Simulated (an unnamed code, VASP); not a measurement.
**Two plane-wave programs on InSb3**

File INCAR:

```
  PREC = Accurate
  ENCUT = 520
  EDIFF = 1E-7
  ISMEAR = 0
  SIGMA = 0.15
  LREAL = F
  LASPH = T
  NELM = 60
  ALGO = Normal
  ISIF = 2
  LWAVE = F
  LCHARG = T
  GGA = PE
  LELF = T
  LVHAR = T
  NBANDS = 22
```

The input KPOINTS:

```
Automatic mesh
0
Gamma
  10 10 10
```

POSCAR

```
InSb3
1.0
    4.7707128722      0.0000000000      0.0000000000
    0.0000000000      4.7707128722      0.0000000000
    0.0000000000      0.0000000000      4.7707128722
In Sb
1 3
Direct
    0.0000000000      0.0000000000      0.0000000000
    0.5000000000      0.0000000000      0.5000000000
    0.0000000000      0.5000000000      0.5000000000
    0.5000000000      0.5000000000      0.0000000000
```

Input for the unnamed code:

```yaml
crystal:
  lattice:
    - [4.7707128722, 0.0, 0.0]
    - [0.0, 4.7707128722, 0.0]
    - [0.0, 0.0, 4.7707128722]
  atoms:
    - { symbol: In, position: [0.0, 0.0, 0.0] }
    - { symbol: Sb, position: [0.5, 0.0, 0.5] }
    - { symbol: Sb, position: [0.0, 0.5, 0.5] }
    - { symbol: Sb, position: [0.5, 0.5, 0.0] }
basis:
  ecutwfc: 420
kpoints:
  mp_grid: { grid: [10, 10, 10] }
hamiltonian:
  xc: pbe
  pseudopotentials: { kind: paw, paw: { folder: soft_1 } }
scf:
  occupations: { method: gaussian, width: 0.15 }
output:
  forces: true
  stress: true
  eigenvalues: true
```

Alike in both runs: task single point; functional PBE; k mesh 10 × 10 × 10; occupations gaussian, width 0.15 eV; no spin polarisation.

|  | VASP | unnamed code |
| --- | --- | --- |
| version | VASP 6.6.1 | unnamed code |
| potentials or method | VASP PAW PBE potentials, release 64 (In_d, Sb) | scalar-relativistic, plane waves, PAW |
| plane-wave cutoff (eV) | 520 | 420 |
| valence electrons in the cell | 28 | 58 |

The unnamed code gave:

- gap on the k mesh at the Fermi level (eV): none
- pressure (GPa): 1.5

Estimate VASP's values.

gap on the k mesh at the Fermi level (eV): none; pressure (GPa): 1.4.

A gap of «none» marks a metal or a gap that the smearing closes. The functional is the same, so the differences come from potentials, cutoffs and numerics. VASP's potentials hold 28 valence electrons a cell and the unnamed code's 58, so a difference there can come from the potentials and not from the codes.

Spin-orbit coupling is off throughout.

Run times:

|  | unnamed code | VASP |
| --- | --- | --- |
| wall time | 12 s | not given |
| run on | 2 threads | 1 core |
| processor | Arm Neoverse N1 | Intel Xeon 6975P-C (Granite Rapids) |
| launch command | `dft run input.yaml --threads 2 --pin off --max-ram 4096MiB --backend cpu --events-out ev --progress --plain --runs-dir out` | `mpirun -np 1 vasp_std > vasp.out` |

Each run was timed once on a host shared with other jobs, which can slow it. A time includes anything else that the run computed. The unnamed code was a development build.
